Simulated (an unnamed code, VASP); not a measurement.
**TiCo3 in VASP and in the unnamed code**

INCAR

```
SYSTEM = TiCo3
  PREC = Accurate
  ENCUT = 520
  EDIFF = 1E-6
  ISMEAR = -1
  SIGMA = 0.05
  LREAL = .FALSE.
  LASPH = .TRUE.
  NELM = 150
  ALGO = Normal
  ISIF = 2
  LWAVE = .FALSE.
  LCHARG = .FALSE.
  ISPIN = 2
  MAGMOM = 2 2 2 1
  LORBIT = 11
  LMAXMIX = 4
  GGA = PS
  NBANDS = 32
```

Contents of KPOINTS:

```
regular mesh
0
G
  8 8 8
  0 0 0
```

Contents of POSCAR:

```
TiCo3
1.0
    3.6410373889      0.0000000000      0.0000000000
    0.0000000000      3.6410373889      0.0000000000
    0.0000000000      0.0000000000      3.6410373889
Co Ti
3 1
Direct
    0.5000000000      0.5000000000      0.0000000000
    0.5000000000      0.0000000000      0.5000000000
    0.0000000000      0.5000000000      0.5000000000
    0.0000000000      0.0000000000      0.0000000000
```

Contents of input.yaml:

```yaml
crystal:
  lattice:
    - [3.6410373889, 0.0, 0.0]
    - [0.0, 3.6410373889, 0.0]
    - [0.0, 0.0, 3.6410373889]
  atoms:
    - { symbol: Co, position: [0.5, 0.5, 0.0], spin: 2.0 }
    - { symbol: Co, position: [0.5, 0.0, 0.5], spin: 2.0 }
    - { symbol: Co, position: [0.0, 0.5, 0.5], spin: 2.0 }
    - { symbol: Ti, position: [0.0, 0.0, 0.0], spin: 1.0 }
hamiltonian:
  xc: pbesol
  pseudopotentials: { kind: paw }
magnetization:
  spin_polarized: true
kpoints:
  mp_grid: { grid: [8, 8, 8] }
scf:
  occupations: { method: fermi_dirac, width: 0.05 }
output:
  forces: true
  stress: true
  eigenvalues: true
```

Alike in both runs: task single point; functional PBEsol; k mesh 8 × 8 × 8; occupations fermi-dirac, width 0.05 eV; collinear spin.

|  | VASP | unnamed code |
| --- | --- | --- |
| version | VASP 6.6.1 | unnamed code |
| potentials or method | VASP PAW PBE potentials, release 64 (Co, Ti_sv) | unnamed-code PAW |
| plane-wave cutoff (eV) | 520 | 420 |
| valence electrons in the cell | 39 | 63 |

The unnamed code gave:

| Quantity | Value |
| --- | --- |
| gap on the k mesh at the Fermi level (eV) | none |
| pressure (GPa) | -14.0 |
| net moment per atom (μB) | 0.67 |
| size of the moment on the site where the two differ most (μB) | 0.40 |

Task: What did VASP give for the same quantities?

Result: gap on the k mesh at the Fermi level (eV): none; pressure (GPa): -14.4; net moment per atom (μB): 0.67; size of the moment on the site where the two differ most (μB): 0.44.

VASP's potentials were made for PBE, not for PBEsol. Site moments also hang on the region over which each program counts them. A gap of «none» marks a metal or a gap that the smearing closes. With one functional, cell and mesh, what is left measures potentials, basis and numerics. VASP's potentials hold 39 valence electrons a cell and the unnamed code's 63, so a difference there can come from the potentials and not from the codes.

Run times:

- unnamed code: 8.7 s of wall time on 1 thread of an Intel Xeon at 2.3 GHz, started by `dft run input.yaml --threads 1 --pin off --max-ram 3584MiB --backend cpu --events-out ev --progress --plain --runs-dir out`.

Each time is that of a single run on a host shared with other jobs, which can slow it. A time includes anything else that the run computed. The unnamed code was a development build.
